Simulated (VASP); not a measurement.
Crystal: LaP.

```xyz
2
Lattice="3.0125 3.0125 0.0000 -3.0125 3.0125 0.0000 0.0000 3.0125 3.0125" Properties=species:S:1:pos:R:3 pbc="T T T"
La    0.0000    0.0000    0.0000
P     0.0000    3.0125    0.0000
```

| Quantity | Value |
| --- | --- |
| Program | VASP 6.6.1 |
| Task | relaxation of cell and atoms |
| Functional | PBEsol |
| Potentials or basis | VASP PAW PBE potentials, release 64 (La, P) |
| Cutoff | 500 eV |
| k mesh | 12 × 12 × 12 |
| Occupations | fermi-dirac, width 0.05 eV |
| Spin | no spin polarisation |

At the start: pressure -1.8 GPa; volume 27.34 Å³/atom.

Where does the relaxation end?

Over 3 steps the energy falls by 3.7 meV/atom and the volume is 26.69 Å³/atom (-2.4 %); space group Fm-3m (No. 225, to 0.1 Å) before and after.

Step by step:
```csv
step,energy change (eV),largest force (eV/Å),pressure (GPa),volume (Å³)
1,0.0000,0.0000,-1.79,54.68
2,-0.0019,0.0000,1.66,52.30
3,-0.0074,0.0000,0.00,53.38
```

Final structure:
```cif
data_structure
_symmetry_space_group_name_H-M 'P 1'
_symmetry_Int_Tables_number 1
_cell_length_a 4.2263
_cell_length_b 4.2263
_cell_length_c 4.2263
_cell_angle_alpha 60.000
_cell_angle_beta 60.000
_cell_angle_gamma 90.000
_cell_volume 53.38
loop_
_atom_site_label
_atom_site_type_symbol
_atom_site_fract_x
_atom_site_fract_y
_atom_site_fract_z
_atom_site_occupancy
La1 La 0.00000 0.00000 0.00000 1
P1 P 0.50000 0.50000 0.00000 1
```

Caveat: the PAW data sets were made with another functional, which shifts forces and pressure a little.

Cost: the PBEsol cell relaxation behind this (2 atoms in its input) took 98 s of wall time on one MPI rank of Intel Xeon (Emerald Rapids). The command was `mpirun -np 1 vasp_std > vasp.out`. The host was shared, so the time is rough.
